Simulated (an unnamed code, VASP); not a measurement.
Two plane-wave programs on ZnS

```
Zn S
1.0
     3.84672    0.00000    0.00000
    -1.92336    3.33136    0.00000
     0.00000    0.00000   12.59022
Zn S
4 4
Direct
  0.00000 0.00000 0.00005
  0.00000 0.00000 0.50005
  0.33333 0.66667 0.25002
  0.66667 0.33333 0.75002
  0.00000 0.00000 0.18729
  0.00000 0.00000 0.68729
  0.33333 0.66667 0.43764
  0.66667 0.33333 0.93764
```

Alike in both runs: task single point; functional PBE; k mesh 12 × 12 × 4; occupations gaussian, width 0.02 eV; no spin polarisation.

```csv
,VASP,unnamed code
version,VASP 6.6.1,unnamed code
potentials or method,"VASP PAW PBE potentials, release 64 (Zn, S)","scalar-relativistic, plane waves, PAW"
plane-wave cutoff (eV),520,420
valence electrons in the cell,72,72
```

VASP gave:

* gap on the k mesh at the Fermi level (eV): 2.05
* least direct gap on the mesh (eV): 2.05
* pressure (GPa): 0.2

Task: Which values does the unnamed code return?

Result: gap on the k mesh at the Fermi level (eV): 2.05; least direct gap on the mesh (eV): 2.05; pressure (GPa): 0.0.

Run times:

|  | VASP | unnamed code |
| --- | --- | --- |
| wall time | not given | 178 s |
| run on | 1 core | 2 threads |
| processor | virtual AMD Turin | Arm Neoverse V1 |
| launch command | `mpirun -np 1 vasp_std > vasp.out` | `dft run input.yaml --threads 2 --pin off --max-ram 5120MiB --backend cpu --events-out ev --progress --plain --runs-dir out` |

Each time is that of a single run on a host shared with other jobs, which can slow it. A run may also have computed things that aren't shown. The unnamed code was a development build.
